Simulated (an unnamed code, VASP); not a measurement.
Two plane-wave programs on Os

```
Os
1.0
     2.73410    0.00000    0.00000
    -1.36705    2.36780    0.00000
     0.00000    0.00000    4.31970
Os
2
Direct
  0.57810 0.84585 0.11110
  0.66667 0.33333 0.75000
```

Alike in both runs: task single point; functional PBEsol; k mesh 18 × 18 × 12; occupations gaussian, width 0.15 eV; no spin polarisation.

|  | VASP | unnamed code |
| --- | --- | --- |
| version | VASP 6.6.1 | unnamed code |
| potentials or method | VASP PAW PBE potentials, release 64 (Os_sv_GW) | scalar-relativistic, plane waves, PAW |
| plane-wave cutoff (eV) | 560 | 420 |
| valence electrons in the cell | 32 | 32 |

The unnamed code gave:

| Property | Result |
| --- | --- |
| gap on the k mesh at the Fermi level (eV) | none |
| rms of the force components (eV/Å) | 12.697 |

Question: Which values does VASP return?

Answer: gap on the k mesh at the Fermi level (eV): none; rms of the force components (eV/Å): 13.218.

VASP's potentials were made for PBE, not for PBEsol. Atom by atom the forces differ by 0.538 eV/Å (rms over components). A gap of «none» marks a metal or a gap that the smearing closes. The functional is the same, so the differences come from potentials, cutoffs and numerics.

Neither program's run includes spin-orbit coupling.

Cost of the runs:

|  | VASP | unnamed code |
| --- | --- | --- |
| wall time | not given | 47 s |
| run on | 1 core | 1 thread |
| processor | AMD EPYC 7R43 (Zen 3) | Intel Xeon Platinum 8259CL (Skylake/Cascade Lake) |
| launch command | `mpirun -np 1 vasp_std > vasp.out` | `dft run input.yaml --threads 1 --pin off --max-ram 2560MiB --backend cpu --events-out ev --progress --plain --runs-dir out` |

Each run was timed once on a host shared with other jobs, which can slow it. A run may also have computed things that aren't shown. The unnamed code was a development build. These times show the scale of the cost.
